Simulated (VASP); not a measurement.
Input of a VASP 6.6.1 run:

The input INCAR:

```
SYSTEM = Au
  PREC = Accurate
  ENCUT = 520
  EDIFF = 1E-7
  ISMEAR = -1
  SIGMA = 0.03
  LREAL = .FALSE.
  LASPH = .TRUE.
  NELM = 60
  ALGO = Normal
  ISIF = 2
  LWAVE = .FALSE.
  LCHARG = .FALSE.
  GGA = PE
  NBANDS = 12
```

KPOINTS

```
Automatic mesh
0
G
  14 14 14
  0 0 0
```

POSCAR

```
Au
1.0
    0.0000000000      2.0920304415      2.0920304415
    2.0920304415      0.0000000000      2.0920304415
    2.0920304415      2.0920304415      0.0000000000
Au
1
Direct
    0.0000000000      0.0000000000      0.0000000000
```

Potentials or basis: VASP PAW PBE potentials, release 64 (Au).

Launch:

```console
$ cat potpaw_PBE.64/Au/POTCAR > POTCAR
$ mpirun -np 1 vasp_std > vasp.out
```

Q: Predict the pressure.

A: -2.8 GPa.

Timing: the PBE single point behind this took 16 s of wall time on one MPI rank of Intel Xeon 6975P-C. The host was shared, so the time is rough.
